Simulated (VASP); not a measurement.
Set up this calculation in VASP 6.6.1, as the native input.

```
Task                   : single point
Functional             : BLYP
Potentials or basis    : VASP PAW PBE potentials, release 64 (P)
Cutoff                 : 400 eV
k mesh                 : 1 × 1 × 1
Occupations            : fermi-dirac, width 0.01 eV
Spin                   : collinear spin
Starting moments       : [1.0] μB
Dipole correction      : no
Further INCAR settings : ALGO = Normal; EDIFF = 1e-06; NBANDS = 12; ISYM = 0
```

The structure of P lies in POSCAR:

```
P
1.0
   14.0000000000      0.0000000000      0.0000000000
    0.0000000000     14.4000000000      0.0000000000
    0.0000000000      0.0000000000     14.8000000000
P
1
Direct
    0.5000000000      0.5000000000      0.5000000000
```

The input as run:

INCAR

```
SYSTEM = P
PREC = Accurate
ENCUT = 400
EDIFF = 1E-6
ISMEAR = -1
SIGMA = 0.01
LREAL = .False.
LASPH = .True.
NELM = 200
ALGO = Normal
ISIF = 2
LWAVE = .False.
LCHARG = .False.
ISPIN = 2
MAGMOM = 1
LORBIT = 11
GGA = B5
ALDAX = 1.0
AGGAX = 1.0
AGGAC = 1.0
ALDAC = 0.0
ISYM = 0
NBANDS = 12
GGA_COMPAT = .False.
```

KPOINTS

```
regular mesh
0
Gamma
  1 1 1
  0 0 0
```

Potentials or basis: VASP PAW PBE potentials, release 64 (P).

Run with:

```console
$ cat potpaw_PBE.64/P/POTCAR > POTCAR
$ mpirun -np 1 vasp_gam > vasp.out
```

Results of the run:

| Item | Value |
| --- | --- |
| Pressure | 0.0 GPa |
| Band gap on the k mesh | 2.03 eV |
| Net moment | 3.00 μB per cell |
| Site moments | P +1.22 μB |
| Valence electrons inside the program's atomic spheres | P 2.34 |

Caveat: the PAW data sets were made with another functional, which shifts forces and pressure a little.

It took 11 min on 1 thread of Intel Xeon 8481C (shared host), peak memory 2 GiB.
